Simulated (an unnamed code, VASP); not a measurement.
# One calculation of Rb, two programs

```
Rb
1.0
     9.54122    0.06944    0.00000
     0.03456    4.70073    0.00000
     0.00000    0.00000   31.79450
Rb
4
Direct
  0.99919 0.52640 0.20646
  0.50089 0.47810 0.20688
  0.24834 0.03835 0.32789
  0.75158 0.95716 0.32814
```

Change from the starting cell: cell x2, atoms moved at random (sigma 0.15 Å) and cell strained at random (1.5 %), then relaxed without symmetry.

Alike in both runs: functional PBE; k mesh 4 × 6 × 1; occupations gaussian, width 0.2 eV; no spin polarisation.

The unnamed code relaxed the structure, and its values are those at the end. VASP's run is a single point on that final structure, the one shown.

```csv
,VASP,unnamed code
version,VASP 6.6.1,unnamed code
potentials or method,"VASP PAW PBE potentials, release 64 (Rb_sv)","scalar-relativistic, plane waves, PAW"
plane-wave cutoff (eV),520,420
valence electrons in the cell,36,36
```

```csv
,VASP,unnamed code,unnamed code less VASP
gap on the k mesh at the Fermi level (eV),none,none,-
rms of the force components (eV/Å),0.006,0.006,-0.0001
```

A gap of «none» marks a metal or a gap that the smearing closes.

Time and hardware:

- unnamed code: 162 s of wall time on 1 thread of an Arm Neoverse V2, started by `dft run input.yaml --threads 1 --pin off --max-ram 2560MiB --backend cpu --events-out ev --progress --plain --runs-dir out`.

Each time is that of a single run on a host shared with other jobs, which can slow it. The unnamed code's time covers its whole relaxation, of 4 steps. The unnamed code was a development build. These times show the scale of the cost.
